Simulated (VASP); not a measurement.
Te2Mo, 6 atoms in the cell. The typed cell holds 6 atoms: a = 3.497 Å, b = 3.497 Å, c = 13.710 Å, α = 90.00°, β = 90.00°, γ = 120.00°.  This cell differs from its parent crystal: atom 2 (Te) moved by -0.380 Å along [1 0 0] and -0.380 Å along [0 0 1].

```yaml
Program: VASP 6.6.1
Task: single point
Functional: PBE
Dispersion: D3(BJ)
Potentials_or_basis: VASP PAW PBE potentials, release 64 (Te, Mo_sv)
Cutoff: 500 eV
k_mesh: 9 × 9 × 2
Occupations: gaussian, width 0.05 eV
Spin: no spin polarisation
Dipole_correction: no
Further_INCAR_settings: ALGO = Normal; EDIFF = 1e-06; NBANDS = 35
```

Potentials or basis: VASP PAW PBE potentials, release 64 (Te, Mo_sv).

Launch:

```bash
$ cat potpaw_PBE.64/Te/POTCAR potpaw_PBE.64/Mo_sv/POTCAR > POTCAR
$ mpirun -np 1 vasp_std > vasp.out
```

Hardware: 1 thread of Oxide Virtual Turin-like Processor, with other jobs on the host.

How long does it take, and how much memory?

Run time: 14 min on 1 thread of Oxide Virtual Turin-like Processor, with other jobs on the host, peak memory 0.44 GiB. Counts: scf iterations 16, k points 82.
